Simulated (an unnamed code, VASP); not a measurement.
## One calculation of Si2SnGe, two programs

```xyz
4
Lattice="4.0732 0.0000 0.0000 0.0000 4.0732 0.0000 0.0000 0.0000 5.7927" Properties=species:S:1:pos:R:3 pbc="T T T"
Si    2.0366    0.0000    4.4529
Si    0.0000    2.0366    1.3398
Sn    0.0000    0.0000    2.8963
Ge    2.0366    2.0366    0.0000
```

Alike in both runs: functional PBEsol; k mesh 12 × 12 × 6; occupations gaussian, width 0.01 eV; no spin polarisation.

The unnamed code relaxed the structure, and its values are those at the end. VASP's run is a single point on that final structure, the one shown.

|  | VASP | unnamed code |
| --- | --- | --- |
| version | VASP 6.6.1 | unnamed code |
| potentials or method | VASP PAW PBE potentials, release 64 (Si, Sn_d, Ge_d) | scalar-relativistic, plane waves, PAW |
| plane-wave cutoff (eV) | 520 | 420 |
| valence electrons in the cell | 36 | 36 |

|  | VASP | unnamed code | unnamed code less VASP |
| --- | --- | --- | --- |
| gap on the k mesh at the Fermi level (eV) | 0.12 | 0.12 | -0.003 |
| least direct gap on the mesh (eV) | 0.17 | 0.17 | -0.001 |
| pressure (GPa) | 0.0 | 0.0 | +0.04 |

VASP's potentials were made for PBE, not for PBEsol. With one functional, cell and mesh, what is left measures potentials, basis and numerics.

How long it took:

- unnamed code: 23 s of wall time on 4 threads of an Arm Neoverse V2, started by `dft run input.yaml --threads 4 --pin off --max-ram 12288MiB --backend cpu --events-out ev --progress --plain --runs-dir out`.

Each run was timed once on a shared host, so it is rough. The unnamed code's time covers its whole relaxation, of 4 steps. The unnamed code was a development build.
